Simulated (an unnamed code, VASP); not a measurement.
# TiSi: VASP beside the unnamed code

File POSCAR:

```
TiSi
1.0
    3.8127853766      0.0000000000      0.0000000000
    0.0000000000      1.8165394101      2.0762868814
    0.0000000000     -1.8165394101      2.0762868814
Ti Si
1 1
Direct
    0.0000000000      0.0503224027      0.0503224027
    0.5000000000      0.5511775973      0.5511775973
```

Contents of INCAR.step1:

```
PREC = Accurate ; ENCUT = 520
ISMEAR = 0 ; SIGMA = 0.15
LREAL = False ; LASPH = True
NELM = 100 ; NBANDS = 15
GGA = PE ; ALGO = Normal
EDIFF = 1E-4 ; LWAVE = True
LCHARG = False
```

File INCAR.step2:

```
PREC = Accurate ; ENCUT = 520
EDIFF = 1E-6 ; ISMEAR = 0
SIGMA = 0.15 ; LREAL = False
LASPH = True ; NELM = 100
ALGO = Normal ; ISIF = 2
LWAVE = False ; LCHARG = False
METAGGA = R2SCAN ; LMIXTAU = True
NBANDS = 15 ; ISTART = 1
```

File KPOINTS:

```
Automatic mesh
0
Gamma
  16 22 22
```

Input for the unnamed code:

```yaml
crystal:
  lattice:
    - [3.8127853766, 0.0, 0.0]
    - [0.0, 1.8165394101, 2.0762868814]
    - [0.0, -1.8165394101, 2.0762868814]
  atoms:
    - { symbol: Ti, position: [0.0, 0.0503224027, 0.0503224027] }
    - { symbol: Si, position: [0.5, 0.5511775973, 0.5511775973] }
basis:
  ecutwfc: 500
kpoints:
  mp_grid: { grid: [16, 22, 22] }
hamiltonian:
  xc: r2scan
scf:
  occupations: { method: gaussian, width: 0.15 }
output:
  forces: true
  stress: true
  eigenvalues: true
  write_density: true
  write_potential: true
  elf: true
  volumetric_format: npy
```

Alike in both runs: task single point; functional r2SCAN; k mesh 16 × 22 × 22; occupations gaussian, width 0.15 eV; no spin polarisation.

```csv
,VASP,unnamed code
version,VASP 6.6.1,unnamed code
potentials or method,"VASP PAW PBE potentials, release 64 (Ti_sv, Si)","scalar-relativistic, plane waves, PAW"
plane-wave cutoff (eV),520,500
valence electrons in the cell,16,16
```

```tsv
	VASP	unnamed code	unnamed code less VASP
gap on the k mesh at the Fermi level (eV)	none	none	-
pressure (GPa)	0.4	0.0	-0.40
traceless stress, the component that is largest in VASP (GPa)	-0.19	-0.15	+0.041
```

VASP's potentials were made for PBE, not for r2SCAN. A gap of «none» marks a metal or a gap that the smearing closes.

How long it took:

- unnamed code: 89 s of wall time on 1 thread of an Intel Xeon at 2.7 GHz, started by `dft run input.yaml --threads 1 --pin off --max-ram 2560MiB --backend cpu --events-out ev --progress --plain --runs-dir out`.

Each run was timed once on a host shared with other jobs, which can slow it. A time includes anything else that the run computed. The unnamed code was a development build. These times show the scale of the cost.
